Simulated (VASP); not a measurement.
# Li27OF26 (a cell with a defect) in VASP: relaxation of the atoms with PBE

Aim: the relaxation of the atoms of Li27OF26 (a cell with a defect) with PBE.

Everything below comes from runs of VASP 6.6.1. Logs are shortened: lines on timing, memory, paths and dates and some standing lists are left out, and cuts for length are marked.

### 1 The cell of the first run

The cell holds a defect, 54 atoms: a = 8.545 Å, b = 8.545 Å, c = 8.545 Å, α = 60.00°, β = 60.00°, γ = 60.00°.

### 2 Relaxation of the atoms, PBE

File INCAR:

```
  PREC = Accurate
  ENCUT = 520
  EDIFF = 1E-6
  ISMEAR = -1
  SIGMA = 0.01
  LREAL = Auto
  LASPH = True
  NELM = 100
  ALGO = Normal
  ISIF = 2
  LWAVE = False
  LCHARG = False
  GGA = PE
  IBRION = 2
  NSW = 60
  EDIFFG = -0.03
  NELECT = 270.0
  LUSENCCL = False
```

File KPOINTS:

```
Automatic mesh
0
Gamma
  3 3 3
```

File POSCAR:

```
Li27OF26
1.0
    0.0000000000      6.0420000000      6.0420000000
    6.0420000000      0.0000000000      6.0420000000
    6.0420000000      6.0420000000      0.0000000000
Li O F
27 1 26
Direct
    0.0000000000      0.0000000000      0.0000000000
    0.0000000000      0.0000000000      0.3333333333
    0.0000000000      0.0000000000      0.6666666667
    0.0000000000      0.3333333333      0.0000000000
    0.0000000000      0.3333333333      0.3333333333
    0.0000000000      0.3333333333      0.6666666667
    0.0000000000      0.6666666667      0.0000000000
    0.0000000000      0.6666666667      0.3333333333
    0.0000000000      0.6666666667      0.6666666667
    0.3333333333      0.0000000000      0.0000000000
    0.3333333333      0.0000000000      0.3333333333
    0.3333333333      0.0000000000      0.6666666667
    0.3333333333      0.3333333333      0.0000000000
    0.3333333333      0.3333333333      0.3333333333
    0.3333333333      0.3333333333      0.6666666667
    0.3333333333      0.6666666667      0.0000000000
    0.3333333333      0.6666666667      0.3333333333
    0.3333333333      0.6666666667      0.6666666667
    0.6666666667      0.0000000000      0.0000000000
    0.6666666667      0.0000000000      0.3333333333
    0.6666666667      0.0000000000      0.6666666667
    0.6666666667      0.3333333333      0.0000000000
    0.6666666667      0.3333333333      0.3333333333
    0.6666666667      0.3333333333      0.6666666667
    0.6666666667      0.6666666667      0.0000000000
    0.6666666667      0.6666666667      0.3333333333
    0.6666666667      0.6666666667      0.6666666667
    0.1666666667      0.1666666667      0.1666666667
    0.1666666667      0.1666666667      0.5000000000
    0.1666666667      0.1666666667      0.8333333333
    0.1666666667      0.5000000000      0.1666666667
    0.1666666667      0.5000000000      0.5000000000
    0.1666666667      0.5000000000      0.8333333333
    0.1666666667      0.8333333333      0.1666666667
    0.1666666667      0.8333333333      0.5000000000
    0.1666666667      0.8333333333      0.8333333333
    0.5000000000      0.1666666667      0.1666666667
    0.5000000000      0.1666666667      0.5000000000
    0.5000000000      0.1666666667      0.8333333333
    0.5000000000      0.5000000000      0.1666666667
    0.5000000000      0.5000000000      0.5000000000
    0.5000000000      0.5000000000      0.8333333333
    0.5000000000      0.8333333333      0.1666666667
    0.5000000000      0.8333333333      0.5000000000
    0.5000000000      0.8333333333      0.8333333333
    0.8333333333      0.1666666667      0.1666666667
    0.8333333333      0.1666666667      0.5000000000
    0.8333333333      0.1666666667      0.8333333333
    0.8333333333      0.5000000000      0.1666666667
    0.8333333333      0.5000000000      0.5000000000
    0.8333333333      0.5000000000      0.8333333333
    0.8333333333      0.8333333333      0.1666666667
    0.8333333333      0.8333333333      0.5000000000
    0.8333333333      0.8333333333      0.8333333333
```

Potentials or basis: VASP PAW PBE potentials, release 64 (Li_sv, O, F).

On the command line:

```
cat potpaw_PBE.64/Li_sv/POTCAR potpaw_PBE.64/O/POTCAR potpaw_PBE.64/F/POTCAR > POTCAR
mpirun -np 1 vasp_std > vasp.out
```

OUTCAR:

```text
PREC = Accurate
   ENCUT = 520
   EDIFF = 1E-6
   ISMEAR = -1
   LREAL = Auto
   LASPH = True
   NELM = 100
   ISIF = 2
   GGA = PE
   IBRION = 2
   NSW = 60
   EDIFFG = -0.03
   NELECT = 270.0

 ion  position               nearest neighbor table
   1  0.000  0.000  0.000-  30 2.01  34 2.01  36 2.01  46 2.01  48 2.01  52 2.01
   2  0.000  0.000  0.333-  34 2.01  46 2.01  35 2.01  28 2.01  47 2.01  53 2.01
   3  0.000  0.000  0.667-  36 2.01  48 2.01  29 2.01  47 2.01  35 2.01  54 2.01
   4  0.000  0.333  0.000-  30 2.01  46 2.01  33 2.01  28 2.01  49 2.01  51 2.01
   5  0.000  0.333  0.333-  28 2.01  47 2.01  49 2.01  29 2.01  31 2.01  50 2.01
   6  0.000  0.333  0.667-  29 2.01  30 2.01  48 2.01  51 2.01  50 2.01  32 2.01
[... 46 lines left out ...]
  53  0.833  0.833  0.500-  27 2.01  20 2.01   8 2.01   2 2.01  21 2.01   9 2.01
  54  0.833  0.833  0.833-   9 2.01  21 2.01  25 2.01  19 2.01   7 2.01   3 2.01

  LATTYP: Found a face centered cubic cell.
 ALAT       =    12.0840000000

  Lattice vectors:

 A1 = (   0.0000000000,   6.0420000000,   6.0420000000)
 A2 = (   6.0420000000,   0.0000000000,   6.0420000000)
 A3 = (   6.0420000000,   6.0420000000,   0.0000000000)

Analysis of symmetry for initial positions (statically):
=====================================================================
 Subroutine PRICEL returns:
 Original cell was already a primitive cell.

 Routine SETGRP: Setting up the symmetry group for a
 face centered cubic supercell.

 Subroutine GETGRP returns: Found 48 space group operations
 (whereof  6 operations were pure point group operations)
 out of a pool of 48 trial point group operations.

The static configuration has the point symmetry C_3v.
 The point group associated with its full space group is O_h .

Analysis of symmetry for dynamics (positions and initial velocities):
=====================================================================
 Subroutine PRICEL returns:
 Original cell was already a primitive cell.

 Routine SETGRP: Setting up the symmetry group for a
 face centered cubic supercell.

 Subroutine GETGRP returns: Found 48 space group operations
 (whereof  6 operations were pure point group operations)
 out of a pool of 48 trial point group operations.

The dynamic configuration has the point symmetry C_3v.
 The point group associated with its full space group is O_h .

[... 185 lines left out ...]
   IBRION =      2    ionic relax: 0-MD 1-quasi-New 2-CG
   NFREE  =      1    steps in history (QN), initial steepest desc. (CG)
   ISIF   =      2    stress and relaxation
   ISYM   =      2    0-nonsym 1-usesym 2-fastsym
   POTIM  = 0.5000    time-step for ionic-motion
   TEBEG  =    0.0;   TEEND  =   0.0 temperature during run
   PSTRESS=    0.0 pullay stress
   NELECT =     270.0000    total number of electrons
   NUPDOWN=      -1.0000    fix difference up-down
   EMIN   =  10.00;   EMAX   =-10.00  energy-range for DOS
   EFERMI =   0.00;   METHOD = LEGACY
   ISMEAR =    -1;   SIGMA  =   0.01  broadening in eV -4-tet -1-fermi 0-gaus
   EFERMI_NEDOS =   21; number of points for ismear=-14 and -15
   IALGO  =     38    algorithm
   IMIX   =      4    mixing-type and parameters
     AMIX     =   0.40;   BMIX     =  1.00
     AMIX_MAG =   1.60;   BMIX_MAG =  1.00
  volume/ion in A,a.u.               =       8.17        55.13
  Fermi-wavevector in a.u.,A,eV,Ry     =   1.389970  2.626662 26.286674  1.932016
  Thomas-Fermi vector in A             =   2.513950
   LORBIT       =      0    0 simple, 1 ext, 2 COOP (PROOUT), +10 PAW based schemes
   GGA     = PE    functional components
   LHFCALC =     F    Hartree Fock is set to
   AEXX    =    0.0000 exact exchange contribution
   IVDW    =     0    specifies the selected vdW correction
   LEPSILON=     F    determine dielectric tensor
   LRPA    =     F    only Hartree local field effects (RPA)
 conjugate gradient relaxation of ions
 non-spin polarized calculation
  energy-cutoff  :      520.00
  volume of cell :      441.14
 maximum number of plane-waves:     11935
   NGX = 31   NGY = 31   NGZ = 31

--------------------------------------- Ionic step        1  -------------------------------------------

 number of electron     270.0000004 magnetization

 Free energy of the ion-electron system (eV)
  ---------------------------------------------------
  ext. energy  EPLUGINS =         0.00000000
  ---------------------------------------------------
  free energy    TOTEN  =      -256.60023455 eV

  energy without entropy =     -256.60023455  energy(sigma->0) =     -256.60023455

------------------------ aborting loop because EDIFF is reached ----------------------------------------

  FORCE on cell =-STRESS in cart. coord.  units (eV):
  Direction    XX          YY          ZZ          XY          YZ          ZX
  --------------------------------------------------------------------------------------
  -------------------------------------------------------------------------------------
  Total       11.8161890     11.8161890     11.8161890      0.0000000     -0.0000000     -0.0000000
  in kB       42.9156657     42.9156657     42.9156657      0.0000000     -0.0000000     -0.0000000
  external PRESSURE =      42.9156657 kB  Pullay stress =       0.0000000 kB
[... 515 lines left out ...]
--------------------------------------- Ionic step        7  -------------------------------------------

 number of electron     270.0000011 magnetization

 Free energy of the ion-electron system (eV)
  ---------------------------------------------------
  ext. energy  EPLUGINS =         0.00000000
  ---------------------------------------------------
  free energy    TOTEN  =      -257.49645054 eV

  energy without entropy =     -257.49645054  energy(sigma->0) =     -257.49645054

 E-fermi :   2.3288     XC(G=0): -10.0259

 val. band max:        2.0015762649   @ k =   0.0000   0.0000   0.0000
 cond. band min:       8.0188434323   @ k =   0.0000   0.0000   0.0000
 fundamental gap:      6.0172671674
 Fermi energy:         2.3288452283

 k-point     1 :       0.0000    0.0000    0.0000
  band No.  band energies     occupation
      1     -42.1009      2.00000
      2     -42.0913      2.00000
      3     -42.0777      2.00000
      4     -42.0777      2.00000
      5     -42.0777      2.00000
      6     -42.0763      2.00000
[... 589 lines left out ...]
    146      10.8005      0.00000
    147      11.0290      0.00000
 [bands above 147 left out]

------------------------ aborting loop because EDIFF is reached ----------------------------------------

  FORCE on cell =-STRESS in cart. coord.  units (eV):
  Direction    XX          YY          ZZ          XY          YZ          ZX
  --------------------------------------------------------------------------------------
  -------------------------------------------------------------------------------------
  Total       12.9125996     12.9125996     12.9125996     -0.0000000      0.0000000     -0.0000000
  in kB       46.8977608     46.8977608     46.8977608     -0.0000000      0.0000000     -0.0000000
  external PRESSURE =      46.8977608 kB  Pullay stress =       0.0000000 kB
[... 69 lines left out ...]
  FREE ENERGIE OF THE ION-ELECTRON SYSTEM (eV)
  ---------------------------------------------------
  free  energy   TOTEN  =      -257.4964505431 eV

  energy  without entropy=     -257.4964505431  energy(sigma->0) =     -257.49645054

 reached required accuracy - stopping structural energy minimisation
```

Wall time 12 min (1 × NVIDIA H100 80GB with 1 thread of AMD EPYC 7R13 (Zen 3), shared host); peak memory 1.6 GiB.

What came out:

* Free energy: -257.4965 eV
* Energy gained by relaxing: 16.6 meV/atom
* Ionic steps: 7
* Largest force after relaxing: 0.027 eV/Å

Forces on the atoms (eV/Å):
```
Li  -0.002 -0.002 -0.002
Li   0.000  0.000  0.006
Li   0.002  0.002 -0.002
Li   0.000  0.006  0.000
Li  -0.006  0.000  0.000
Li   0.001 -0.001  0.000
Li   0.002 -0.002  0.002
Li   0.001  0.000 -0.001
Li   0.000 -0.001 -0.001
Li   0.006  0.000  0.000
Li   0.000 -0.006  0.000
Li  -0.001  0.001  0.000
Li   0.000  0.000 -0.006
Li   0.002  0.002  0.002
Li  -0.002 -0.002  0.002
Li  -0.001  0.000  0.001
Li  -0.002  0.002 -0.002
Li   0.000  0.001  0.001
Li  -0.002  0.002  0.002
Li   0.000  0.001 -0.001
Li  -0.001  0.000 -0.001
Li   0.000 -0.001  0.001
Li   0.002 -0.002 -0.002
Li   0.001  0.000  0.001
Li  -0.001 -0.001  0.000
Li   0.001  0.001  0.000
Li   0.000  0.000  0.000
O    0.000  0.000  0.000
F   -0.009 -0.009  0.000
F    0.009  0.009  0.000
F   -0.009  0.000 -0.009
F    0.003 -0.003 -0.003
F    0.000  0.009 -0.009
F    0.009  0.000  0.009
F    0.000 -0.009  0.009
F   -0.003  0.003  0.003
F    0.000 -0.009 -0.009
F   -0.003  0.003 -0.003
F    0.009  0.000 -0.009
F   -0.003 -0.003  0.003
F    0.003  0.003  0.003
F    0.000  0.000  0.027
F    0.009 -0.009  0.000
F    0.000  0.027  0.000
F   -0.027  0.000  0.000
F    0.000  0.009  0.009
F   -0.009  0.000  0.009
F    0.003 -0.003  0.003
F   -0.009  0.009  0.000
F    0.027  0.000  0.000
F    0.000 -0.027  0.000
F    0.003  0.003 -0.003
F    0.000  0.000 -0.027
F   -0.003 -0.003 -0.003
```

Step by step:
```tsv
step	energy change (eV)	largest force (eV/Å)	pressure (GPa)
1	0.0000	1.3242	4.29
2	-0.6776	0.7329	4.40
3	-0.8396	0.2310	4.64
4	-0.8768	0.1301	4.66
5	-0.8938	0.0498	4.69
6	-0.8939	0.0521	4.69
7	-0.8962	0.0275	4.69
```

Final structure:
```
CELL_PARAMETERS angstrom
0.00000 6.04200 6.04200
6.04200 0.00000 6.04200
6.04200 6.04200 0.00000
ATOMIC_POSITIONS crystal
Li 0.00103 0.00103 0.00103
Li 0.01235 0.01235 0.32098
Li 0.00103 0.00103 0.66357
Li 0.01235 0.32098 0.01235
Li 0.01235 0.32098 0.32098
Li 0.00017 0.33316 0.66667
Li 0.00103 0.66357 0.00103
Li 0.00017 0.66667 0.33316
Li 0.00017 0.66667 0.66667
Li 0.32098 0.01235 0.01235
Li 0.32098 0.01235 0.32098
Li 0.33316 0.00017 0.66667
Li 0.32098 0.32098 0.01235
Li 0.33230 0.33230 0.33230
Li 0.33230 0.33230 0.66977
Li 0.33316 0.66667 0.00017
Li 0.33230 0.66977 0.33230
Li 0.33316 0.66667 0.66667
Li 0.66357 0.00103 0.00103
Li 0.66667 0.00017 0.33316
Li 0.66667 0.00017 0.66667
Li 0.66667 0.33316 0.00017
Li 0.66977 0.33230 0.33230
Li 0.66667 0.33316 0.66667
Li 0.66667 0.66667 0.00017
Li 0.66667 0.66667 0.33316
Li 0.66667 0.66667 0.66667
O 0.16667 0.16667 0.16667
F 0.16667 0.16667 0.50591
F 0.16667 0.16667 0.82742
F 0.16667 0.50591 0.16667
F 0.16711 0.49985 0.49985
F 0.16667 0.50591 0.82742
F 0.16667 0.82742 0.16667
F 0.16667 0.82742 0.50591
F 0.16622 0.83348 0.83348
F 0.50591 0.16667 0.16667
F 0.49985 0.16711 0.49985
F 0.50591 0.16667 0.82742
F 0.49985 0.49985 0.16711
F 0.49985 0.49985 0.49985
F 0.50043 0.50043 0.83291
F 0.50591 0.82742 0.16667
F 0.50043 0.83291 0.50043
F 0.50043 0.83291 0.83291
F 0.82742 0.16667 0.16667
F 0.82742 0.16667 0.50591
F 0.83348 0.16622 0.83348
F 0.82742 0.50591 0.16667
F 0.83291 0.50043 0.50043
F 0.83291 0.50043 0.83291
F 0.83348 0.83348 0.16622
F 0.83291 0.83291 0.50043
F 0.83348 0.83348 0.83348
```

Levels at points of the mesh, in eV from the Fermi level:
| k point | band 131 | band 132 | band 133 | band 134 | band 135 | band 136 | band 137 | band 138 | band 139 | band 140 |
| --- | --- | --- | --- | --- | --- | --- | --- | --- | --- | --- |
| (0.00, 0.00, 0.00) | -3.43 | -3.43 | -0.33 | -0.33 | -0.33 | 5.69 | 7.21 | 7.21 | 7.21 | 7.23 |

Caveat: the cell carries a net charge on a neutralising background, which shifts energy and pressure; the cell is charged against a uniform background, so pressure and absolute levels hang on convention; the cutoff is under 1.25 times the usual one of these potentials, so pressure, stress and relaxed cells hold a basis-set (Pulay) error.
